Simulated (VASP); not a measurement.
## SnO2: single point with PBE

SnO2:

```
Sn O
1.0
     4.85394    0.00000    0.00000
     0.00000    4.85395    0.00000
     0.00000    0.00000    3.20311
Sn O
2 4
Cartesian
  2.4270 2.4270 1.6016
  0.0000 0.0000 0.0000
  1.5236 1.5239 0.0000
  3.9506 0.9031 1.6016
  0.9033 3.9509 1.6016
  3.3303 3.3300 0.0000
```

This cell differs from its parent crystal: atoms shifted along a free coordinate, c/a of the conventional cell at fixed volume 0.6599.

```yaml
Program: VASP 6.6.1
Task: single point
Functional: PBE
Potentials_or_basis: VASP PAW PBE potentials, release 64 (Sn_d, O)
Cutoff: 520 eV
k_mesh: 6 × 6 × 8
Occupations: gaussian, width 0.05 eV
Spin: no spin polarisation
Dipole_correction: no
Further_INCAR_settings: ALGO = Normal; EDIFF = 1e-06; NBANDS = 35
```

```yaml
Pressure: 3.7 GPa
Largest_force: 1.123 eV/Å
Band_gap_on_the_k_mesh: 0.92 eV
```

Forces in eV/Å, atoms in the order of the input:
```
Sn   0.000  0.000  0.000
Sn   0.000  0.000  0.000
O   -0.794 -0.794  0.000
O   -0.794  0.794  0.000
O    0.794 -0.794  0.000
O    0.794  0.794  0.000
```

Stress tensor (GPa, compression positive):
```
1.99 0.00 0.00
0.00 1.99 0.00
0.00 0.00 7.16
```

Levels at points of the mesh, in eV from the valence-band top:
```csv
k point,band 23,band 24,band 25,band 26,band 27,band 28,band 29,band 30
"(0.00, 0.00, 0.00)",-1.17,-0.73,-0.73,0.00,0.92,5.62,6.29,6.29
"(0.50, 0.00, 0.00)",-1.14,-1.14,-0.65,-0.65,3.95,3.95,6.86,6.86
"(0.00, 0.50, 0.00)",-1.14,-1.14,-0.65,-0.65,3.95,3.95,6.86,6.86
"(0.50, 0.50, 0.00)",-1.23,-1.23,-0.85,-0.85,4.23,4.23,7.18,7.18
"(0.00, 0.00, 0.50)",-1.47,-1.47,-1.21,-1.21,5.86,5.86,9.47,9.47
"(0.50, 0.00, 0.50)",-1.01,-1.01,-0.71,-0.71,6.10,6.10,7.55,7.55
"(0.00, 0.50, 0.50)",-1.01,-1.01,-0.71,-0.71,6.10,6.10,7.55,7.55
"(0.50, 0.50, 0.50)",-1.01,-1.01,-0.79,-0.79,4.81,4.81,8.35,8.35
```

Wall time 80 s on 1 thread of AMD EPYC 9R45 96-Core Processor (Zen 5), with other jobs on the host, peak memory 0.26 GiB.

Caveat: the stress differs along the axes, from 2 to 7 GPa; spin-orbit coupling is left out, which moves the levels of the heavy elements; forces of over 1 eV/Å act on the atoms, so gaps and moduli don't describe the material at rest.
